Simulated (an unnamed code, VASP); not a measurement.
Two plane-wave programs on Bi4O

```
Bi O
1.0
     3.54901    2.04902    3.01226
    -3.54901    2.04902    3.01226
     0.00000   -4.09805    3.01226
Bi O
4 1
Direct
  0.50000 0.50000 0.00000
  0.00000 0.50000 0.50000
  0.50000 0.00000 0.50000
  0.00000 0.00000 0.00000
  0.50000 0.50000 0.50000
```

Alike in both runs: functional PBE; k mesh 6 × 6 × 6; occupations gaussian, width 0.1 eV; no spin polarisation.

The unnamed code relaxed the structure, and its values are those at the end. VASP's run is a single point on that final structure, the one shown.

|  | VASP | unnamed code |
| --- | --- | --- |
| version | VASP 6.6.1 | unnamed code |
| potentials or method | VASP PAW PBE potentials, release 64 (Bi_d, O) | scalar-relativistic, plane waves, PAW |
| plane-wave cutoff (eV) | 520 | 420 |
| valence electrons in the cell | 66 | 66 |

```csv
,VASP,unnamed code,unnamed code less VASP
gap on the k mesh at the Fermi level (eV),none,none,-
pressure (GPa),0.0,0.0,+0.04
```

A gap of «none» marks a metal or a gap that the smearing closes.

Spin-orbit coupling is off throughout.

Cost of the runs:

- unnamed code: 84 s of wall time on 1 thread of an Intel Xeon at 2.5 GHz (Skylake/Cascade Lake), started by `dft run input.yaml --threads 1 --pin off --max-ram 2560MiB --backend cpu --events-out ev --progress --plain --runs-dir out`.

Each run was timed once on a shared host, so it is rough. The unnamed code's time covers its whole relaxation, of 4 steps. The unnamed code was a development build. These times show the scale of the cost.
